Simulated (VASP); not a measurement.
Set up this calculation in VASP 6.6.1, as the native input.

```yaml
Task: single point
Functional: r2SCAN
Potentials_or_basis: VASP PAW PBE potentials, release 64 (Ta_pv, N)
Cutoff: 520 eV
k_mesh: 18 × 18 × 16
Occupations: gaussian, width 0.15 eV
Spin: no spin polarisation
Dipole_correction: no
Further_INCAR_settings: ALGO = Normal; EDIFF = 1e-07; NBANDS = 15
```

The system is TaN.

```
Ta N
1.0
     2.90862    0.00000    0.00000
    -1.45431    2.56983    0.00000
     0.00000    0.00000    2.88300
Ta N
1 1
Direct
  0.33333 0.66667 0.50000
  0.00000 0.00000 0.00000
```

This cell differs from its parent crystal: strain -0.0100 x Voigt [1, -1, 0, 0, 0, 0].

The input as run:

POSCAR

```
TaN
1.0
    2.9086188698      0.0000000000      0.0000000000
   -1.4543094349      2.5698254642      0.0000000000
    0.0000000000      0.0000000000      2.8830000000
Ta N
1 1
Direct
    0.3333333333      0.6666666667      0.5000000000
    0.0000000000      0.0000000000      0.0000000000
```

INCAR.step1

```
PREC = Accurate
ENCUT = 520
ISMEAR = 0
SIGMA = 0.15
LREAL = False
LASPH = True
NELM = 80
NBANDS = 15
GGA = PE
ALGO = Normal
EDIFF = 1E-4
LWAVE = True
LCHARG = False
```

INCAR.step2

```
PREC = Accurate
ENCUT = 520
EDIFF = 1E-7
ISMEAR = 0
SIGMA = 0.15
LREAL = False
LASPH = True
NELM = 80
ALGO = Normal
ISIF = 2
LWAVE = False
LCHARG = False
METAGGA = R2SCAN
LMIXTAU = True
NBANDS = 15
ISTART = 1
```

KPOINTS

```
regular mesh
0
Gamma
  18 18 16
```

Potentials or basis: VASP PAW PBE potentials, release 64 (Ta_pv, N).

The run is started by

```sh
$ cat potpaw_PBE.64/Ta_pv/POTCAR potpaw_PBE.64/N/POTCAR > POTCAR
$ cp INCAR.step1 INCAR
$ mpirun -np 1 vasp_std > vasp.out
$ cp INCAR.step2 INCAR
$ mpirun -np 1 vasp_std > vasp.out
```

It gave:

```yaml
Pressure: 1.5 GPa
Largest_force: 0.026 eV/Å
Band_gap_on_the_k_mesh: zero (bands 8 and 9 overlap by 0.21 eV)
```

Caveat: the cell differs from its parent crystal (strain -0.0100 x Voigt [1, -1, 0, 0, 0, 0]); the stress differs along the axes, from -4 to 6 GPa; the PAW data sets were made with another functional, which shifts forces and pressure a little; spin-orbit coupling is left out, which moves the levels of the heavy elements.

Wall time 21 min on 1 thread of AMD EPYC 7R43 64-Core Processor (Zen 3), on a shared host, peak memory 0.33 GiB.
